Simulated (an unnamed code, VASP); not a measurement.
Two plane-wave programs on Zn3O

```xyz
8
Lattice="4.6899 0.0000 0.0000 0.0000 4.6899 0.0000 0.0000 0.0000 4.6899" Properties=species:S:1:pos:R:3 pbc="T T T"
Zn    0.0000    2.3450    1.1725
Zn    0.0000    2.3450    3.5174
Zn    1.1725    0.0000    2.3450
Zn    3.5174    0.0000    2.3450
Zn    2.3450    3.5174    0.0000
Zn    2.3450    1.1725    0.0000
O     0.0000    0.0000    0.0000
O     2.3450    2.3450    2.3450
```

Alike in both runs: task single point; functional PBE; k mesh 4 × 4 × 4; occupations gaussian, width 0.1 eV; collinear spin.

```csv
,VASP,unnamed code
version,VASP 6.6.1,unnamed code
potentials or method,"VASP PAW PBE potentials, release 64 (Zn, O)","scalar-relativistic, plane waves, PAW"
plane-wave cutoff (eV),600,420
valence electrons in the cell,84,84
```

VASP gave:

| Item | Value |
| --- | --- |
| gap on the k mesh at the Fermi level (eV) | none |
| pressure (GPa) | 6.1 |
| net moment per atom (μB) | 0.00 |

Question: What did the unnamed code give for the same quantities?

Answer: gap on the k mesh at the Fermi level (eV): none; pressure (GPa): 5.9; net moment per atom (μB): 0.00.

A gap of «none» marks a metal or a gap that the smearing closes. With one functional, cell and mesh, what is left measures potentials, basis and numerics. The unnamed code's warnings: seeded moment not kept.

Time and hardware:

|  | VASP | unnamed code |
| --- | --- | --- |
| wall time | not given | 18 s |
| run on | 1 core | 1 thread |
| processor | virtual AMD Turin | Intel Xeon Platinum 8259CL (Skylake/Cascade Lake) |
| launch command | `mpirun -np 1 vasp_std > vasp.out` | `dft run input.yaml --threads 1 --pin off --max-ram 2560MiB --backend cpu --events-out ev --progress --plain --runs-dir out` |

Each run was timed once on a shared host, so it is rough. A run may also have computed things that aren't shown. The unnamed code was a development build. These times show the scale of the cost.
